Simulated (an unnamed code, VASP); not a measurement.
Two plane-wave programs on Mg4Se

INCAR

```
PREC = Accurate ; ENCUT = 520
EDIFF = 1E-6 ; ISMEAR = 0
SIGMA = 0.1 ; LREAL = F
LASPH = T ; NELM = 100
ALGO = Normal ; ISIF = 2
LWAVE = F ; LCHARG = F
GGA = PE ; NBANDS = 15
```

Contents of KPOINTS:

```
regular mesh
0
Gamma
  6 6 6
```

File POSCAR:

```
Mg4Se
1.0
   -2.3092869200      2.3092869200      4.2307959500
    2.3092869200     -2.3092869200      4.2307959500
    2.3092869200      2.3092869200     -4.2307959500
Mg Se
4 1
Direct
    0.7481527900      0.7481527900      0.0000000000
    0.5000000000      0.0000000000      0.5000000000
    0.0000000000      0.5000000000      0.5000000000
    0.2518472100      0.2518472100      0.0000000000
    0.0000000000      0.0000000000      0.0000000000
```

Input for the unnamed code:

```yaml
crystal:
  lattice:
    - [-2.30928692, 2.30928692, 4.23079595]
    - [2.30928692, -2.30928692, 4.23079595]
    - [2.30928692, 2.30928692, -4.23079595]
  atoms:
    - { symbol: Mg, position: [0.74815279, 0.74815279, 0.0] }
    - { symbol: Mg, position: [0.5, 0.0, 0.5] }
    - { symbol: Mg, position: [0.0, 0.5, 0.5] }
    - { symbol: Mg, position: [0.25184721, 0.25184721, 0.0] }
    - { symbol: Se, position: [0.0, 0.0, 0.0] }
basis:
  ecutwfc: 420
kpoints:
  mp_grid: { grid: [6, 6, 6] }
hamiltonian:
  xc: pbe
scf:
  occupations: { method: gaussian, width: 0.1 }
  lower_state_search: "off"
output:
  forces: true
  stress: true
  eigenvalues: true
```

Change from the starting cell: species swapped into the PbF4 type (I4/mmm, No. 139).

Alike in both runs: task single point; functional PBE; k mesh 6 × 6 × 6; occupations gaussian, width 0.1 eV; no spin polarisation.

```csv
,VASP,unnamed code
version,VASP 6.6.1,unnamed code
potentials or method,"VASP PAW PBE potentials, release 64 (Mg, Se)","scalar-relativistic, plane waves, PAW"
plane-wave cutoff (eV),520,420
valence electrons in the cell,14,56
```

The unnamed code gave:

* gap on the k mesh at the Fermi level (eV): none
* rms of the force components (eV/Å): 1.775

Task: What did VASP give for the same quantities?

Result: gap on the k mesh at the Fermi level (eV): none; rms of the force components (eV/Å): 1.804.

Atom by atom the forces differ by 0.029 eV/Å (rms over components). A gap of «none» marks a metal or a gap that the smearing closes. VASP's potentials hold 14 valence electrons a cell and the unnamed code's 56, so a difference there can come from the potentials and not from the codes.

Run times:

- unnamed code: 5 s of wall time on 1 thread of an Arm Neoverse V2, started by `dft run input.yaml --threads 1 --pin off --max-ram 2560MiB --backend cpu --events-out ev --progress --plain --runs-dir out`.

Each time is that of a single run on a host shared with other jobs, which can slow it. A run may also have computed things that aren't shown. The unnamed code was a development build. These times show the scale of the cost.
